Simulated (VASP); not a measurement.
A run of VASP 6.6.1:

Contents of INCAR:

```
SYSTEM = Ga8BiP7
ALGO = Normal ; EDIFF = 1E-6
ENCUT = 400 ; GGA_COMPAT = .FALSE.
ISIF = 2 ; ISMEAR = -1
ISYM = 0 ; LASPH = .TRUE.
LCHARG = .FALSE. ; LREAL = .FALSE.
LWAVE = .FALSE. ; NBANDS = 91
NELM = 120 ; PREC = Accurate
SIGMA = 0.05
```

KPOINTS

```
Automatic mesh
0
Gamma
  1 1 1
  0.25 0.25 0.25
```

Contents of POSCAR:

```
Ga8BiP7
1.0
    0.0000000000      5.4384880000      5.4384880000
    5.4384880000      0.0000000000      5.4384880000
    5.4384880000      5.4384880000      0.0000000000
Ga P Bi
8 7 1
Direct
    0.0059500000      0.9991250000      0.9889770000
    0.5048920000      0.4987580000      0.5055490000
    0.0001120000      0.0014280000      0.4983560000
    0.4971470000      0.4995360000      0.0000420000
    0.9892510000      0.5072350000      0.0009720000
    0.5075460000      0.9987100000      0.4960940000
    0.4888750000      0.0119550000      0.9967520000
    0.0082990000      0.4975270000      0.5009250000
    0.1165330000      0.1245880000      0.1371120000
    0.1272050000      0.1358580000      0.6105230000
    0.6184740000      0.6322140000      0.1150710000
    0.1152910000      0.6327030000      0.1232930000
    0.6313480000      0.1265990000      0.6160300000
    0.6282020000      0.1262230000      0.1259590000
    0.1250790000      0.6252560000      0.6229570000
    0.6301850000      0.6266490000      0.6199040000
```

Potentials or basis: VASP PAW LDA potentials, release 64 (Ga_d, P, Bi_d).

Run with:

```bash
$ cat potpaw_LDA.64/Ga_d/POTCAR potpaw_LDA.64/P/POTCAR potpaw_LDA.64/Bi_d/POTCAR > POTCAR
$ mpirun -np 1 vasp_std > vasp.out
```

Hardware: 1 thread of Intel Xeon 8481C (shared host).

Problem. Estimate the wall time of this run.

Solution. Wall time 3.4 min on 1 thread of Intel Xeon 8481C, on a shared host, peak memory 0.29 GiB. Counts: scf iterations 15, k points 4.
